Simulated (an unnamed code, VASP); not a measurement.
## Two plane-wave programs on Zr2AlN3

```xyz
6
Lattice="3.1368 0.0000 0.0000 -1.5684 2.7165 0.0000 0.0000 0.0000 7.7661" Properties=species:S:1:pos:R:3 pbc="T T T"
Zr    0.0000    1.8110    1.3046
Zr    1.5684    0.9055    6.4615
Al    0.0000    0.0000    3.8830
N     0.0000    1.8110    5.0011
N     1.5684    0.9055    2.7649
N     0.0000    0.0000    0.0000
```

Alike in both runs: functional PBE; k mesh 6 × 6 × 2; occupations gaussian, width 0.1 eV; no spin polarisation.

The unnamed code relaxed the structure, and its values are those at the end. VASP's run is a single point on that final structure, the one shown.

|  | VASP | unnamed code |
| --- | --- | --- |
| version | VASP 6.6.1 | unnamed code |
| potentials or method | VASP PAW PBE potentials, release 64 (Zr_sv, Al, N) | scalar-relativistic, plane waves, PAW |
| plane-wave cutoff (eV) | 600 | 420 |
| valence electrons in the cell | 42 | 42 |

```csv
,VASP,unnamed code,unnamed code less VASP
gap on the k mesh at the Fermi level (eV),none,none,-
pressure (GPa),0.1,0.0,-0.01
rms of the force components (eV/Å),0.009,0.005,-0.0039
```

A gap of «none» marks a metal or a gap that the smearing closes.

The k mesh is coarse, so the values compare programs but aren't converged.

Time and hardware:

- unnamed code: 59 s of wall time on 1 thread of an AMD EPYC (Zen 3), started by `dft run input.yaml --threads 1 --pin off --max-ram 2560MiB --backend cpu --events-out ev --progress --plain --runs-dir out`.

Each time is that of a single run on a host shared with other jobs, which can slow it. The unnamed code's time covers its whole relaxation, of 9 steps. The unnamed code was a development build.
